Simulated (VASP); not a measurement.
# Se in VASP: further runs

Runs on Se. Level: PBEsol. Tasks: single point.

Everything below comes from runs of VASP 6.6.1. Logs are shortened: lines on timing, memory, paths and dates and some standing lists are left out, and cuts for length are marked.

### Step 1. The cell of the first run

Symmetry: Cmce, No. 64, orthorhombic system. Conventional cell: a = 4.465 Å, b = 4.460 Å, c = 9.683 Å, α = 90.00°, β = 90.00°, γ = 90.00°. Within 2.9 Å of Se (site symmetry m) lie 1 Se at 2.21 Å.

### Step 2. Single point, PBEsol

File INCAR:

```
SYSTEM = Se
ALGO     = Normal         ! electronic algorithm
EDIFF    = 1E-6           ! SCF threshold, eV
ENCUT    = 520            ! plane-wave cutoff, eV
GGA      = PS             ! functional
ISIF     = 2              ! what is computed and relaxed
ISMEAR   = 0              ! smearing method
LASPH    = .True.         ! aspherical terms in the spheres
LCHARG   = .True.         ! write CHGCAR
LELF     = .True.         ! ELF
LREAL    = .False.        ! projectors in reciprocal space
LVHAR    = .True.       
LWAVE    = .False.        ! write WAVECAR
NBANDS   = 20             ! bands
NELM     = 80             ! most SCF steps
PREC     = Accurate       ! precision mode
SIGMA    = 0.1            ! smearing width, eV
```

File KPOINTS:

```
k-points
0
Gamma
  6 6 2
  0 0 0
```

File POSCAR:

```
Se
1.0
    2.2324332913     -2.2297882788      0.0000000000
    2.2324332913      2.2297882788      0.0000000000
    0.0000000000      0.0000000000      9.6830877849
Se
4
Direct
    0.9991339905      0.0008660095      0.1141516812
    0.5008660095      0.4991339905      0.6141516812
    0.0008660095      0.9991339905      0.8858483188
    0.4991339905      0.5008660095      0.3858483188
```

Potentials or basis: VASP PAW PBE potentials, release 64 (Se).

The run is started by

```sh
> cat potpaw_PBE.64/Se/POTCAR > POTCAR
> mpirun -np 1 vasp_std > vasp.out
```

OUTCAR:

```text
SYSTEM = Se
   EDIFF = 1E-6
   ENCUT = 520
   GGA = PS
   ISIF = 2
   ISMEAR = 0
   LASPH = .True.
   LREAL = .False.
   NELM = 80
   PREC = Accurate

 ion  position               nearest neighbor table
   1  0.999  0.001  0.114-   3 2.21
   2  0.501  0.499  0.614-   4 2.21
   3  0.001  0.999  0.886-   1 2.21
   4  0.499  0.501  0.386-   2 2.21

  LATTYP: Found a base centered orthorhombic cell.
 ALAT       =     4.4595765576
 B/A-ratio  =     1.0011862169
 C/A-ratio  =     2.1713020642

  Lattice vectors:

 A1 = (  -2.2324332913,  -2.2297882788,   0.0000000000)
 A2 = (   2.2324332913,  -2.2297882788,   0.0000000000)
 A3 = (   0.0000000000,   0.0000000000,   9.6830877849)

Analysis of symmetry for initial positions (statically):
=====================================================================
 Subroutine PRICEL returns:
 Original cell was already a primitive cell.

 Routine SETGRP: Setting up the symmetry group for a
 base centered orthorhombic supercell.

 Subroutine GETGRP returns: Found  8 space group operations
 (whereof  4 operations were pure point group operations)
 out of a pool of  8 trial point group operations.

The static configuration has the point symmetry C_2h.
 The point group associated with its full space group is D_2h.

Analysis of symmetry for dynamics (positions and initial velocities):
=====================================================================
 Subroutine PRICEL returns:
 Original cell was already a primitive cell.

 Routine SETGRP: Setting up the symmetry group for a
 base centered orthorhombic supercell.

 Subroutine GETGRP returns: Found  8 space group operations
 (whereof  4 operations were pure point group operations)
 out of a pool of  8 trial point group operations.

The dynamic configuration has the point symmetry C_2h.
 The point group associated with its full space group is D_2h.

 Subroutine INISYM returns: Found  8 space group operations
 (whereof  4 operations are pure point group operations),
 and found     1 'primitive' translations

----------------------------------------------------------------------------------------

                                     Primitive cell

  volume of cell :      96.4020

  direct lattice vectors                    reciprocal lattice vectors
     2.232433291 -2.229788279  0.000000000     0.223970858 -0.224236536  0.000000000
     2.232433291  2.229788279  0.000000000     0.223970858  0.224236536  0.000000000
     0.000000000  0.000000000  9.683087785     0.000000000  0.000000000  0.103272843

  length of vectors
     3.155267686  3.155267686  9.683087785     0.316930544  0.316930544  0.103272843

  position of ions in fractional coordinates (direct lattice)
     0.999133990  0.000866010  0.114151681
     0.500866010  0.499133990  0.614151681
     0.000866010  0.999133990  0.885848319
     0.499133990  0.500866010  0.385848319

  ion indices of the primitive-cell ions
   primitive index   ion index
                 1           1
                 2           2
                 3           3
                 4           4

----------------------------------------------------------------------------------------

 KPOINTS: k-points

Automatic generation of k-mesh.
 Grid dimensions read from file:
 generate k-points for:    6    6    2

 Generating k-lattice:

  Cartesian coordinates                     Fractional coordinates (reciprocal lattice)
     0.037328476 -0.037372756  0.000000000     0.166666667  0.000000000  0.000000000
     0.037328476  0.037372756  0.000000000     0.000000000  0.166666667  0.000000000
     0.000000000  0.000000000  0.051636421     0.000000000  0.000000000  0.500000000

  Length of vectors
     0.052821757  0.052821757  0.051636421

  Shift w.r.t. Gamma in fractional coordinates (k-lattice)
     0.000000000  0.000000000  0.000000000

 Subroutine IBZKPT returns following result:
 ===========================================

 Found     26 irreducible k-points:

 Following reciprocal coordinates:
            Coordinates               Weight
  0.000000  0.000000  0.000000      1.000000
  0.166667  0.000000  0.000000      4.000000
  0.333333  0.000000  0.000000      4.000000
  0.500000 -0.000000  0.000000      2.000000
  0.166667  0.166667  0.000000      2.000000
  0.333333  0.166667  0.000000      4.000000
[... 16 lines left out ...]
  0.333333  0.333333  0.500000      2.000000
  0.500000  0.333333  0.500000      4.000000
 [... further k-points ...]
   k-points           NKPTS =     26   k-points in BZ     NKDIM =     26   number of bands    NBANDS=     20
   number of dos      NEDOS =    301   number of ions     NIONS =      4
   total plane-waves  NPLWV =  41472
   dimension x,y,z NGX =    24 NGY =   24 NGZ =   72
   dimension x,y,z NGXF=    48 NGYF=   48 NGZF=  144
   ions per type =               4
   NGX,Y,Z   is equivalent  to a cutoff of  12.65, 12.65, 12.36 a.u.
   NGXF,Y,Z  is equivalent  to a cutoff of  25.29, 25.29, 24.72 a.u.
 SYSTEM =  Se
   PREC   = accura    normal or accurate (medium, high low for compatibility)
   ISTART =      0    job   : 0-new  1-cont  2-samecut
   ICHARG =      2    charge: 1-file 2-atom 10-const
   ISPIN  =      1    spin polarized calculation?
   LNONCOLLINEAR =      F non collinear calculations
   LSORBIT =      F    spin-orbit coupling
   LASPH  =      T    aspherical Exc in radial PAW
   ENCUT  =  520.0 eV  38.22 Ry    6.18 a.u.   5.87  5.87 18.00*2*pi/ulx,y,z
   NELM   =     80;   NELMIN=  2; NELMDL= -5     # of ELM steps
   EDIFF  = 0.1E-05   stopping-criterion for ELM
   LREAL  =      F    real-space projection
   EDIFFG = 0.1E-04   stopping-criterion for IOM
   NSW    =      0    number of steps for IOM
   IBRION =     -1    ionic relax: 0-MD 1-quasi-New 2-CG
   NFREE  =      0    steps in history (QN), initial steepest desc. (CG)
   ISIF   =      2    stress and relaxation
   ISYM   =      2    0-nonsym 1-usesym 2-fastsym
   POTIM  = 0.5000    time-step for ionic-motion
   TEBEG  =    0.0;   TEEND  =   0.0 temperature during run
   PSTRESS=    0.0 pullay stress
   NELECT =      24.0000    total number of electrons
   NUPDOWN=      -1.0000    fix difference up-down
   EMIN   =  10.00;   EMAX   =-10.00  energy-range for DOS
   EFERMI =   0.00;   METHOD = LEGACY
   ISMEAR =     0;   SIGMA  =   0.10  broadening in eV -4-tet -1-fermi 0-gaus
   EFERMI_NEDOS =   21; number of points for ismear=-14 and -15
   IALGO  =     38    algorithm
   IMIX   =      4    mixing-type and parameters
     AMIX     =   0.40;   BMIX     =  1.00
     AMIX_MAG =   1.60;   BMIX_MAG =  1.00
  volume/ion in A,a.u.               =      24.10       162.64
  Fermi-wavevector in a.u.,A,eV,Ry     =   1.029872  1.946176 14.430833  1.060636
  Thomas-Fermi vector in A             =   2.163942
   LORBIT       =      0    0 simple, 1 ext, 2 COOP (PROOUT), +10 PAW based schemes
   GGA     = PS    functional components
   LHFCALC =     F    Hartree Fock is set to
   AEXX    =    0.0000 exact exchange contribution
   IVDW    =     0    specifies the selected vdW correction
   LEPSILON=     F    determine dielectric tensor
   LRPA    =     F    only Hartree local field effects (RPA)
 non-spin polarized calculation
 Gauss-broadening in eV      SIGMA  =   0.10
  energy-cutoff  :      520.00
  volume of cell :       96.40
 maximum number of plane-waves:      2640
   NGX = 11   NGY = 11   NGZ = 37

 number of electron      23.9999999 magnetization

 Free energy of the ion-electron system (eV)
  ---------------------------------------------------
  ext. energy  EPLUGINS =         0.00000000
  ---------------------------------------------------
  free energy    TOTEN  =       -14.76388426 eV

  energy without entropy =      -14.75869816  energy(sigma->0) =      -14.76129121

 E-fermi :   3.7284     XC(G=0):  -9.7387

 val. band max:        3.6313090213   @ k =   0.3333   0.0000   0.5000
 cond. band min:       3.8170208125   @ k =   0.3333   0.0000   0.0000
 fundamental gap:      0.1857117913
 Fermi energy:         3.7283628694

 k-point     1 :       0.0000    0.0000    0.0000
  band No.  band energies     occupation
      1     -12.4035      2.00000
      2     -11.9349      2.00000
      3      -9.3668      2.00000
      4      -7.8539      2.00000
      5      -2.9316      2.00000
      6       0.4010      2.00000
[... 12 lines left out ...]
     19      10.1549      0.00000
     20      11.1842      0.00000

 k-point     2 :       0.1667    0.0000    0.0000
  band No.  band energies     occupation
      1     -12.1760      2.00000
      2     -11.7458      2.00000
      3      -9.0874      2.00000
      4      -7.6842      2.00000
      5      -2.6983      2.00000
      6       0.3109      2.00000
[... 12 lines left out ...]
     19      12.0569      0.00000
     20      12.4165      0.00000

 k-point     3 :       0.3333    0.0000    0.0000
  band No.  band energies     occupation
      1     -11.6266      2.00000
      2     -11.3397      2.00000
      3      -8.3517      2.00000
      4      -7.3890      2.00000
      5      -2.3122      2.00000
      6      -1.5141      2.00000
[... 12 lines left out ...]
     19      11.3178      0.00000
     20      11.7893      0.00000

 k-point     4 :       0.5000   -0.0000    0.0000
  band No.  band energies     occupation
      1     -11.2022      2.00000
      2     -11.2022      2.00000
      3      -7.5711      2.00000
      4      -7.5711      2.00000
      5      -2.4941      2.00000
      6      -2.4941      2.00000
[... 12 lines left out ...]
     19      11.7546      0.00000
     20      11.7546      0.00000

 k-point     5 :       0.1667    0.1667    0.0000
  band No.  band energies     occupation
      1     -11.9523      2.00000
      2     -11.5575      2.00000
      3      -8.8124      2.00000
      4      -7.5107      2.00000
      5      -2.4674      2.00000
      6       0.3307      2.00000
[... 12 lines left out ...]
     19      12.3467      0.00000
     20      12.6016      0.00000
[... 353 lines left out ...]
      6      -1.0976      2.00000
[... 12 lines left out ...]
     19      12.6095      0.00000
     20      12.6095      0.00000

 k-point    22 :      -0.1667    0.1667    0.5000
  band No.  band energies     occupation
      1     -11.7769      2.00000
      2     -11.7769      2.00000
      3      -8.2000      2.00000
      4      -8.2000      2.00000
      5      -1.1924      2.00000
      6      -1.1924      2.00000
[... 12 lines left out ...]
     19      13.3198      0.00000
     20      13.3199      0.00000

 k-point    23 :       0.3333    0.3333    0.5000
  band No.  band energies     occupation
      1     -10.8276      2.00000
      2     -10.8276      2.00000
      3      -7.1320      2.00000
      4      -7.1320      2.00000
      5      -0.8102      2.00000
      6      -0.8102      2.00000
[... 12 lines left out ...]
     19      11.7564      0.00000
     20      11.7679      0.00000

 k-point    24 :       0.5000    0.3333    0.5000
  band No.  band energies     occupation
      1     -10.5547      2.00000
      2     -10.5547      2.00000
      3      -6.8072      2.00000
      4      -6.8072      2.00000
      5      -1.3637      2.00000
      6      -1.3637      2.00000
[... 12 lines left out ...]
     19      10.9498      0.00000
     20      10.9498      0.00000

 [... further k-points ...]
[... 5 lines left out ...]
  --------------------------------------------------------------------------------------
  -------------------------------------------------------------------------------------
  Total       -0.2019170     -0.1833432      0.3388915      0.0000000      0.0000000      0.0000000
  in kB       -3.3558115     -3.0471183      5.6322935      0.0000000      0.0000000      0.0000000
  external PRESSURE =      -0.2568788 kB  Pullay stress =       0.0000000 kB

 VOLUME and BASIS-vectors are now :
 -----------------------------------------------------------------------------
  energy-cutoff  :      520.00
  volume of cell :       96.40
      direct lattice vectors                 reciprocal lattice vectors
     2.232433291 -2.229788279  0.000000000     0.223970858 -0.224236536  0.000000000
     2.232433291  2.229788279  0.000000000     0.223970858  0.224236536  0.000000000
     0.000000000  0.000000000  9.683087785     0.000000000  0.000000000  0.103272843

 POSITION                                       TOTAL-FORCE (eV/Angst)
 -----------------------------------------------------------------------------------
      2.23243     -2.22593      1.10534         0.000000     -0.006694      0.068340
      2.23243     -0.00386      5.94688         0.000000      0.006694      0.068340
      2.23243      2.22593      8.57775         0.000000      0.006694     -0.068340
      2.23243      0.00386      3.73620         0.000000     -0.006694     -0.068340
 -----------------------------------------------------------------------------------
    total drift:                                0.000000     -0.000000      0.000000

  FREE ENERGIE OF THE ION-ELECTRON SYSTEM (eV)
  ---------------------------------------------------
  free  energy   TOTEN  =       -14.7638842638 eV

  energy  without entropy=      -14.7586981591  energy(sigma->0) =      -14.76129121
```

Wall time 32 s (1 thread of Intel Xeon Platinum 8259CL at 2.50GHz (Skylake/Cascade Lake), shared host); peak memory 0.2 GiB.

Results:

```
Free energy            : -14.7639 eV
Pressure               : 0.0 GPa
Largest force          : 0.069 eV/Å
Band gap on the k mesh : zero (bands 12 and 13 overlap by 3.95 eV)
```

Forces on the atoms (eV/Å):
```
Se   0.000 -0.007  0.068
Se   0.000  0.007  0.068
Se   0.000  0.007 -0.068
Se   0.000 -0.007 -0.068
```

Levels at points of the mesh, in eV from the Fermi level:
| k point | band 9 | band 10 | band 11 | band 12 | band 13 | band 14 | band 15 | band 16 |
| --- | --- | --- | --- | --- | --- | --- | --- | --- |
| (0.00, 0.00, 0.00) | -0.34 | -0.34 | 0.57 | 1.29 | 1.30 | 2.44 | 2.44 | 4.19 |
| (0.50, 0.00, 0.00) | -3.32 | -3.32 | 0.13 | 0.13 | 2.57 | 2.57 | 3.35 | 3.35 |
| (0.50, 0.50, 0.00) | -3.61 | -3.61 | -2.97 | -2.96 | -1.25 | -1.25 | 3.09 | 3.10 |
| (0.00, 0.00, 0.50) | -0.68 | -0.68 | 1.90 | 1.90 | 1.90 | 1.90 | 2.68 | 2.68 |
| (0.50, 0.00, 0.50) | -2.29 | -2.29 | 0.13 | 0.13 | 2.37 | 2.37 | 2.57 | 2.57 |
| (0.50, 0.50, 0.50) | -3.60 | -3.60 | -2.06 | -2.06 | -2.05 | -2.05 | 2.49 | 2.49 |

Caveat: this functional lacks dispersion, which holds the molecules together, so the pressure and a relaxed volume are unreliable; the PAW data sets were made with another functional, which shifts forces and pressure a little.

### Step 3. Single point, PBEsol

File INCAR:

```
SYSTEM = Se
ALGO = Normal
EDIFF = 1E-7
ENCUT = 520
GGA = PS
ISIF = 2
ISMEAR = 0
LASPH = .TRUE.
LCHARG = .FALSE.
LREAL = .FALSE.
LWAVE = .FALSE.
NBANDS = 13
NELM = 100
PREC = Accurate
SIGMA = 0.1
```

File KPOINTS:

```
k-points
0
G
  24 24 24
  0 0 0
```

File POSCAR:

```
Se
1.0
   -1.5114016360      1.5114016360      4.9794338950
    1.5114016360     -1.5114016360      4.9794338950
    1.5114016360      1.5114016360     -4.9794338950
Se
2
Direct
    0.1151818222      0.1151818222      0.0000000000
    0.8848181778      0.8848181778      0.0000000000
```

Potentials or basis: VASP PAW PBE potentials, release 64 (Se).

The run is started by

```sh
> cat potpaw_PBE.64/Se/POTCAR > POTCAR
> mpirun -np 1 vasp_std > vasp.out
```

Wall time 13 min (1 thread of Intel Xeon Platinum 8259CL at 2.50GHz (Skylake/Cascade Lake), shared host); peak memory 0.66 GiB.

It converged, with:

- Free energy: -7.3543 eV
- Pressure: 0.2 GPa
- Largest force: 0.046 eV/Å
- Band gap on the k mesh: zero (bands 6 and 7 overlap by 4.60 eV)

Forces in eV/Å, atoms in the order of the input:
```
Se   0.000  0.000  0.046
Se   0.000  0.000 -0.046
```

Stress tensor (GPa, compression positive):
```
0.05 0.00 0.00
0.00 0.05 0.00
0.00 0.00 0.39
```

Levels at points of the mesh, in eV from the Fermi level:
```tsv
k point	band 3	band 4	band 5	band 6	band 7	band 8	band 9	band 10
(0.00, 0.00, 0.00)	-7.03	0.23	0.23	1.59	1.59	3.71	6.41	7.59
(0.50, 0.00, 0.00)	-6.35	-5.36	-2.92	0.92	1.66	3.00	7.06	8.69
(0.50, 0.50, 0.00)	-5.32	-4.57	-3.45	-3.41	-1.91	2.69	3.40	5.49
(0.50, 0.50, 0.50)	-3.69	-0.52	-0.33	-0.33	2.61	2.61	5.47	6.66
```

Caveat: this functional lacks dispersion, which holds the molecules together, so the pressure and a relaxed volume are unreliable; the PAW data sets were made with another functional, which shifts forces and pressure a little.

The gap in the log of VASP goes by the Fermi energy; the results here count the filled bands.